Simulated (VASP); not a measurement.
Here is a VASP 6.6.1 calculation.

Contents of INCAR:

```
ALGO = Normal
EDIFF = 1E-6
ENCUT = 600
GGA_COMPAT = F
ISIF = 2
ISMEAR = 0
LASPH = T
LCHARG = F
LREAL = F
LWAVE = F
NBANDS = 28
NELM = 120
PREC = Accurate
SIGMA = 0.1
```

The input KPOINTS:

```
k-points
0
Gamma
  6 6 6
```

Contents of POSCAR:

```
SrTiO3
1.0
    3.9000000000      0.0000000000      0.0000000000
    0.0000000000      3.9000000000      0.0000000000
    0.0000000000      0.0000000000      3.9000000000
Sr Ti O
1 1 3
Direct
    0.0000000000      0.0000000000      0.0000000000
    0.5000000000      0.5000000000      0.5000000000
    0.5000000000      0.5000000000      0.0000000000
    0.0000000000      0.5000000000      0.5000000000
    0.5000000000      0.0000000000      0.5000000000
```

Potentials or basis: VASP PAW LDA potentials, release 64 (Sr_sv, Ti_sv, O).

The run is started by

```bash
$ cat potpaw_LDA.64/Sr_sv/POTCAR potpaw_LDA.64/Ti_sv/POTCAR potpaw_LDA.64/O/POTCAR > POTCAR
$ mpirun -np 1 vasp_std > vasp.out
```

**Question.** What does it give for the pressure?

**Answer.** -5.8 GPa.

**Question.** What does it give for the band gap on the k mesh?

**Answer.** 1.76 eV (least direct gap 2.11 eV).

Caveat: the cell stands under tension. A k mesh can miss the band edges.

Timing: the LDA single point behind this (5 atoms in its input) took 47 s of wall time on one MPI rank of Intel Xeon 8481C. The host was shared, so the time is rough.
